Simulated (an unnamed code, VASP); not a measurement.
This is a calculation of InSe for VASP 6.6.1.

The input POSCAR:

```
InSe
1.0
    2.0000000000      1.1547005384      8.4400000000
   -2.0000000000      1.1547005384      8.4400000000
    0.0000000000     -2.3094010768      8.4400000000
In Se
2 2
Direct
    0.8886000000      0.8886000000      0.8886000000
    0.0000000000      0.0000000000      0.0000000000
    0.1719000000      0.1719000000      0.1719000000
    0.3835000000      0.3835000000      0.3835000000
```

File INCAR.step1:

```
PREC = Accurate
ENCUT = 550
ISMEAR = -1
SIGMA = 0.05
LREAL = F
LASPH = T
NELM = 120
NBANDS = 27
GGA = PE
ALGO = Normal
EDIFF = 1E-5
LWAVE = T
LCHARG = F
GGA_COMPAT = F
KPAR = 8
```

File INCAR.step2:

```
PREC = Accurate
ENCUT = 550
EDIFF = 1E-6
ISMEAR = -1
SIGMA = 0.05
LREAL = F
LASPH = T
NELM = 120
ALGO = Normal
ISIF = 2
LWAVE = F
LCHARG = T
METAGGA = R2SCAN
LMIXTAU = T
LVHAR = T
NBANDS = 27
ISTART = 1
GGA_COMPAT = F
KPAR = 8
```

Contents of KPOINTS:

```
Automatic mesh
0
Gamma
  5 5 5
```

Potentials or basis: VASP PAW PBE potentials, release 64 (In_d, Se).

Launch:

```sh
$ cat potpaw_PBE.64/In_d/POTCAR potpaw_PBE.64/Se/POTCAR > POTCAR
$ cp INCAR.step1 INCAR
$ mpirun -np 8 vasp_std > vasp.out
$ cp INCAR.step2 INCAR
$ mpirun -np 8 vasp_std > vasp.out
```

Set up the same calculation for the unnamed code. Potentials there: unnamed-code PAW.

As run (the cutoff follows the program's own potentials):

input.yaml

```yaml
crystal:
  lattice:
    - [2.0, 1.1547005384, 8.44]
    - [-2.0, 1.1547005384, 8.44]
    - [0.0, -2.3094010768, 8.44]
  atoms:
    - { symbol: In, position: [0.8886, 0.8886, 0.8886] }
    - { symbol: In, position: [0.0, 0.0, 0.0] }
    - { symbol: Se, position: [0.1719, 0.1719, 0.1719] }
    - { symbol: Se, position: [0.3835, 0.3835, 0.3835] }
hamiltonian:
  xc: r2scan
  pseudopotentials: { kind: paw }
kpoints:
  mp_grid: { grid: [5, 5, 5] }
scf:
  occupations: { method: fermi_dirac, width: 0.05 }
output:
  forces: true
  stress: true
  eigenvalues: true
```

Potentials or basis: unnamed-code PAW.

Run with:

```bash
$ dft run input.yaml --threads 2 --pin off --max-ram 5632MiB --backend cpu --events-out ev --progress --plain --runs-dir out
```

Both were run:

|  | VASP | unnamed code | unnamed code less VASP |
| --- | --- | --- | --- |
| gap on the k mesh at the Fermi level (eV) | 1.27 | 1.28 | +0.007 |
| least direct gap on the mesh (eV) | 1.27 | 1.28 | +0.007 |
| pressure (GPa) | 1.2 | 1.2 | -0.05 |
| traceless stress, the component that is largest in VASP (GPa) | -0.83 | -0.83 | +0.002 |
| rms of the force components (eV/Å) | 0.099 | 0.093 | -0.0064 |

VASP's potentials were made for PBE, not for r2SCAN. Atom by atom the forces differ by 0.008 eV/Å (rms over components). The functional is the same, so the differences come from potentials, cutoffs and numerics. VASP's potentials hold 38 valence electrons a cell and the unnamed code's 58, so a difference there can come from the potentials and not from the codes.

Noted on the unnamed code's run: odd divisions of the mesh miss points on the zone boundary, where band edges often lie, so the gap on the mesh can be too wide.

Cost of the runs:

- unnamed code: 9 s of wall time on 2 threads of an Arm Neoverse V2, started by `dft run input.yaml --threads 2 --pin off --max-ram 5632MiB --backend cpu --events-out ev --progress --plain --runs-dir out`.

Each time is that of a single run on a host shared with other jobs, which can slow it. A time includes anything else that the run computed. The unnamed code was a development build.
